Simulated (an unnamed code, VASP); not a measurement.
**Zn3CdTe4: VASP beside the unnamed code**

INCAR

```
ALGO = Normal
EDIFF = 1E-7
EDIFFG = -0.025
ENCUT = 600
GGA = PE
IBRION = 2
ISIF = 3
ISMEAR = 0
LASPH = True
LCHARG = False
LREAL = False
LWAVE = False
NELM = 60
NSW = 80
PREC = Accurate
SIGMA = 0.1
```

KPOINTS

```
k-points
0
Gamma
  4 2 2
```

POSCAR

```
Zn3CdTe4
1.0
   -4.5543958528     -0.0424962104     -0.0136969755
   -0.0194241464     -0.0479916820     -6.4362629725
   -0.0852065744     -8.9149344465     -0.0678533992
Zn Cd Te
3 1 4
Direct
   -0.0068787871      1.0014242126      0.2503679954
    0.5046466368      0.4972398843     -0.0167010057
   -0.0033987238      1.0016493205      0.7662320175
    0.5064107081      0.4959053070      0.4982575756
    0.5106588863      0.2337646895      0.2420719042
   -0.0022174264      0.7430585182      0.0010328518
    0.5021288033      0.2384297229      0.7549021617
   -0.0113500973      0.7885283450      0.5038364995
```

Input for the unnamed code:

```yaml
crystal:
  lattice:
    - [-4.5543958528, -0.0424962104, -0.0136969755]
    - [-0.0194241464, -0.047991682, -6.4362629725]
    - [-0.0852065744, -8.9149344465, -0.0678533992]
  atoms:
    - { symbol: Zn, position: [-0.0068787871, 1.0014242126, 0.2503679954] }
    - { symbol: Zn, position: [0.5046466368, 0.4972398843, -0.0167010057] }
    - { symbol: Zn, position: [-0.0033987238, 1.0016493205, 0.7662320175] }
    - { symbol: Cd, position: [0.5064107081, 0.495905307, 0.4982575756] }
    - { symbol: Te, position: [0.5106588863, 0.2337646895, 0.2420719042] }
    - { symbol: Te, position: [-0.0022174264, 0.7430585182, 0.0010328518] }
    - { symbol: Te, position: [0.5021288033, 0.2384297229, 0.7549021617] }
    - { symbol: Te, position: [-0.0113500973, 0.788528345, 0.5038364995] }
basis:
  ecutwfc: 420
kpoints:
  mp_grid: { grid: [4, 2, 2] }
hamiltonian:
  xc: pbe
scf:
  occupations: { method: gaussian, width: 0.1 }
  lower_state_search: "off"
output:
  forces: true
  stress: true
  eigenvalues: true
relax:
  adjacent_minimum: "off"
  f_tol: 0.025
  max_steps: 60
  cell: { stress_tol: 0.25 }
```

Change from the starting cell: cell x1, atoms moved at random (sigma 0.05 Å) and cell strained at random (1.5 %), then relaxed without symmetry.

Alike in both runs: task relaxation of cell and atoms; functional PBE; k mesh 4 × 2 × 2; occupations gaussian, width 0.1 eV; no spin polarisation.

|  | VASP | unnamed code |
| --- | --- | --- |
| version | VASP 6.6.1 | unnamed code |
| potentials or method | VASP PAW PBE potentials, release 64 (Zn, Cd, Te) | scalar-relativistic, plane waves, PAW |
| plane-wave cutoff (eV) | 600 | 420 |
| valence electrons in the cell | 72 | 120 |

|  | VASP | unnamed code | unnamed code less VASP |
| --- | --- | --- | --- |
| gap on the k mesh at the Fermi level, each at its own relaxed structure (eV) | 0.86 | 0.88 | +0.011 |
| relaxed volume (Å³/atom) | 31.16 | 31.11 | -0.048 |
| relaxed length of the cell vector where the two differ most in proportion (Å) | 6.249 | 6.242 | -0.0068 |

VASP's potentials hold 72 valence electrons a cell and the unnamed code's 120, so a difference there can come from the potentials and not from the codes.

The k mesh is coarse, so the values compare programs but aren't converged. Spin-orbit coupling is off throughout.

How long it took:

- unnamed code: 13 s of wall time on 4 threads of an Intel Xeon 6975P-C (Granite Rapids), started by `dft run input.yaml --threads 4 --pin off --max-ram 8192MiB --backend cpu --events-out ev --progress --plain --runs-dir out`.

Each run was timed once on a shared host, so it is rough. The unnamed code's time covers its whole relaxation, of 5 steps. The unnamed code was a development build. These times show the scale of the cost.
